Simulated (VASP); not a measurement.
# Ge (Cmcm) in VASP: single point with LDA

Aim: the single point of Ge with LDA.

All numbers are computed with VASP 6.6.1; they aren't measurements. Logs are shortened: lines on timing, memory, paths and dates and some standing lists are left out, and cuts for length are marked.

### 1 The cell of the first run

The structure is orthorhombic, space group Cmcm (No. 63). The conventional cell has a = 2.976 Å, b = 5.189 Å, c = 4.728 Å, α = 90.00°, β = 90.00°, γ = 90.00°. Ge (site symmetry m2m) has 12 Ge at 2.92 to 2.99 Å within 3.9 Å.

This isn't the form of Ge at room conditions, which is diamond.

### 2 Single point, LDA

INCAR reads:

```
ALGO = Normal
EDIFF = 1E-6
ENCUT = 500
GGA_COMPAT = False
ISIF = 2
ISMEAR = -1
LASPH = True
LCHARG = False
LREAL = False
LWAVE = False
NBANDS = 21
NELM = 120
PREC = Accurate
SIGMA = 0.1
```

KPOINTS reads:

```
k-points
0
Gamma
  8 8 5
```

POSCAR reads:

```
Ge
1.0
    1.4880529300     -2.5946896100      0.0000000000
    1.4880529300      2.5946896100      0.0000000000
    0.0000000000      0.0000000000      4.7275957900
Ge
2
Direct
    0.6665533705      0.3334466295      0.2500000005
    0.3334466295      0.6665533705      0.7499999995
```

Potentials or basis: VASP PAW LDA potentials, release 64 (Ge_d).

Started as:

```sh
cat potpaw_LDA.64/Ge_d/POTCAR > POTCAR
mpirun -np 1 vasp_std > vasp.out
```

OUTCAR:

```text
EDIFF = 1E-6
   ENCUT = 500
   ISIF = 2
   ISMEAR = -1
   LASPH = True
   LREAL = False
   NELM = 120
   PREC = Accurate

 ion  position               nearest neighbor table
   1  0.667  0.333  0.250-
   2  0.333  0.667  0.750-

  LATTYP: Found a base centered orthorhombic cell.
 ALAT       =     2.9761058600
 B/A-ratio  =     1.7436809926
 C/A-ratio  =     1.5885173486

  Lattice vectors:

 A1 = (   1.4880529300,  -2.5946896100,   0.0000000000)
 A2 = (   1.4880529300,   2.5946896100,   0.0000000000)
 A3 = (   0.0000000000,   0.0000000000,   4.7275957900)

Analysis of symmetry for initial positions (statically):
=====================================================================
 Subroutine PRICEL returns:
 Original cell was already a primitive cell.

 Routine SETGRP: Setting up the symmetry group for a
 base centered orthorhombic supercell.

 Subroutine GETGRP returns: Found  8 space group operations
 (whereof  4 operations were pure point group operations)
 out of a pool of  8 trial point group operations.

The static configuration has the point symmetry C_2h.
 The point group associated with its full space group is D_2h.

Analysis of symmetry for dynamics (positions and initial velocities):
=====================================================================
 Subroutine PRICEL returns:
 Original cell was already a primitive cell.

 Routine SETGRP: Setting up the symmetry group for a
 base centered orthorhombic supercell.

 Subroutine GETGRP returns: Found  8 space group operations
 (whereof  4 operations were pure point group operations)
 out of a pool of  8 trial point group operations.

The dynamic configuration has the point symmetry C_2h.
 The point group associated with its full space group is D_2h.

 Subroutine INISYM returns: Found  8 space group operations
 (whereof  4 operations are pure point group operations),
 and found     1 'primitive' translations

----------------------------------------------------------------------------------------

                                     Primitive cell

  volume of cell :      36.5068

  direct lattice vectors                    reciprocal lattice vectors
     1.488052930 -2.594689610  0.000000000     0.336009553 -0.192701277  0.000000000
     1.488052930  2.594689610  0.000000000     0.336009553  0.192701277  0.000000000
     0.000000000  0.000000000  4.727595790     0.000000000  0.000000000  0.211524006

  length of vectors
     2.991106099  2.991106099  4.727595790     0.387345068  0.387345068  0.211524006

  position of ions in fractional coordinates (direct lattice)
[... 73 lines left out ...]
   ISPIN  =      1    spin polarized calculation?
   LNONCOLLINEAR =      F non collinear calculations
   LSORBIT =      F    spin-orbit coupling
   LASPH  =      T    aspherical Exc in radial PAW
   ENCUT  =  500.0 eV  36.75 Ry    6.06 a.u.   5.45  5.45  8.62*2*pi/ulx,y,z
   NELM   =    120;   NELMIN=  2; NELMDL= -5     # of ELM steps
   EDIFF  = 0.1E-05   stopping-criterion for ELM
   LREAL  =      F    real-space projection
   EDIFFG = 0.1E-04   stopping-criterion for IOM
   NSW    =      0    number of steps for IOM
   IBRION =     -1    ionic relax: 0-MD 1-quasi-New 2-CG
   NFREE  =      0    steps in history (QN), initial steepest desc. (CG)
   ISIF   =      2    stress and relaxation
   ISYM   =      2    0-nonsym 1-usesym 2-fastsym
   POTIM  = 0.5000    time-step for ionic-motion
   TEBEG  =    0.0;   TEEND  =   0.0 temperature during run
   PSTRESS=    0.0 pullay stress
   NELECT =      28.0000    total number of electrons
   NUPDOWN=      -1.0000    fix difference up-down
   EMIN   =  10.00;   EMAX   =-10.00  energy-range for DOS
   EFERMI =   0.00;   METHOD = LEGACY
   ISMEAR =    -1;   SIGMA  =   0.10  broadening in eV -4-tet -1-fermi 0-gaus
   EFERMI_NEDOS =   21; number of points for ismear=-14 and -15
   IALGO  =     38    algorithm
   IMIX   =      4    mixing-type and parameters
     AMIX     =   0.40;   BMIX     =  1.00
     AMIX_MAG =   1.60;   BMIX_MAG =  1.00
  volume/ion in A,a.u.               =      18.25       123.18
  Fermi-wavevector in a.u.,A,eV,Ry     =   1.498544  2.831837 30.553702  2.245634
  Thomas-Fermi vector in A             =   2.610289
   LORBIT       =      0    0 simple, 1 ext, 2 COOP (PROOUT), +10 PAW based schemes
   GGA     = CA    functional components
   LHFCALC =     F    Hartree Fock is set to
   AEXX    =    0.0000 exact exchange contribution
   IVDW    =     0    specifies the selected vdW correction
   LEPSILON=     F    determine dielectric tensor
   LRPA    =     F    only Hartree local field effects (RPA)
 non-spin polarized calculation
  energy-cutoff  :      500.00
  volume of cell :       36.51
 maximum number of plane-waves:       957
 NGX is ok and might be reduce to    24

 number of electron      28.0000012 magnetization

 Free energy of the ion-electron system (eV)
  ---------------------------------------------------
  ext. energy  EPLUGINS =         0.00000000
  ---------------------------------------------------
  free energy    TOTEN  =        -9.74000893 eV

  energy without entropy =       -9.69937949  energy(sigma->0) =       -9.71969421

 E-fermi :   6.9004     XC(G=0): -11.7454

 val. band max:        6.8910405833   @ k =   0.3750   0.1250   0.2000
 cond. band min:       6.9194312464   @ k =   0.3750   0.3750   0.0000
 fundamental gap:      0.0283906631
 Fermi energy:         6.9004136601

 k-point     1 :       0.0000    0.0000    0.0000
  band No.  band energies     occupation
      1     -17.9521      2.00000
      2     -17.9402      2.00000
      3     -17.9381      2.00000
      4     -17.9344      2.00000
      5     -17.9289      2.00000
      6     -17.9256      2.00000
[... 565 lines left out ...]
     20      18.2599      0.00000
     21      18.9317      0.00000

 [... further k-points ...]
[... 5 lines left out ...]
  --------------------------------------------------------------------------------------
  -------------------------------------------------------------------------------------
  Total       -0.4274646     -0.3556183      0.0668259      0.0000000     -0.0000000      0.0000000
  in kB      -18.7601630    -15.6070418      2.9327901      0.0000000     -0.0000000      0.0000000
  external PRESSURE =     -10.4781382 kB  Pullay stress =       0.0000000 kB

 VOLUME and BASIS-vectors are now :
 -----------------------------------------------------------------------------
  energy-cutoff  :      500.00
  volume of cell :       36.51
      direct lattice vectors                 reciprocal lattice vectors
     1.488052930 -2.594689610  0.000000000     0.336009553 -0.192701277  0.000000000
     1.488052930  2.594689610  0.000000000     0.336009553  0.192701277  0.000000000
     0.000000000  0.000000000  4.727595790     0.000000000  0.000000000  0.211524006

 POSITION                                       TOTAL-FORCE (eV/Angst)
 -----------------------------------------------------------------------------------
      1.48805     -0.86431      1.18190         0.000000      0.007283      0.000000
      1.48805      0.86431      3.54570         0.000000     -0.007283      0.000000
 -----------------------------------------------------------------------------------
    total drift:                               -0.000001      0.000000      0.000000

  FREE ENERGIE OF THE ION-ELECTRON SYSTEM (eV)
  ---------------------------------------------------
  free  energy   TOTEN  =        -9.7400089342 eV

  energy  without entropy=       -9.6993794925  energy(sigma->0) =       -9.71969421
```

OSZICAR:

```text
N       E                     dE             d eps       ncg     rms          rms(c)
DAV:   1     0.173197058244E+03    0.17320E+03   -0.13964E+04  3098   0.371E+03
DAV:   2     0.134757708317E+02   -0.15972E+03   -0.15458E+03  2661   0.580E+02
DAV:   3    -0.913694915041E+01   -0.22613E+02   -0.22390E+02  2986   0.130E+02
DAV:   4    -0.976740089228E+01   -0.63045E+00   -0.62991E+00  3027   0.248E+01
DAV:   5    -0.977659415594E+01   -0.91933E-02   -0.91930E-02  3017   0.331E+00    0.173E+00
DAV:   6    -0.975096448227E+01    0.25630E-01   -0.22219E-02  3640   0.223E+00    0.927E-01
DAV:   7    -0.974039955089E+01    0.10565E-01   -0.12882E-02  3610   0.130E+00    0.882E-02
DAV:   8    -0.974000849147E+01    0.39106E-03   -0.99532E-04  3129   0.561E-01    0.284E-02
DAV:   9    -0.974000880012E+01   -0.30865E-06   -0.22147E-05  2981   0.570E-02    0.874E-03
DAV:  10    -0.974000893420E+01   -0.13408E-06   -0.94474E-07  2350   0.827E-03
   1 F= -.97400089E+01 E0= -.97196942E+01  d E =-.406294E-01
```

stdout:

```text
POSCAR found type information on POSCAR Ge
 POSCAR found :  1 types and       2 ions
 scaLAPACK will be used
 LDA part: xc-table for (Slater(with rela. corr.)+CA(PZ))
 , standard interpolation
 POSCAR, INCAR and KPOINTS ok, starting setup
 FFT: planning ... GRIDC
 FFT: planning ... GRID_SOFT
 FFT: planning ... GRID
 WAVECAR not read
 entering main loop
```

It took 38 s on 1 thread of Intel Xeon (Emerald Rapids), shared host; peak memory 0.15 GiB.

Results:

- Free energy: -9.7400 eV
- Pressure: -1.0 GPa
- Largest force: 0.007 eV/Å
- Band gap on the k mesh: zero (bands 14 and 15 overlap by 8.67 eV)

Forces in eV/Å, atoms in the order of the input:
```
Ge   0.000  0.007  0.000
Ge   0.000 -0.007  0.000
```

The gap in the log of VASP goes by the Fermi energy; the results here count the filled bands.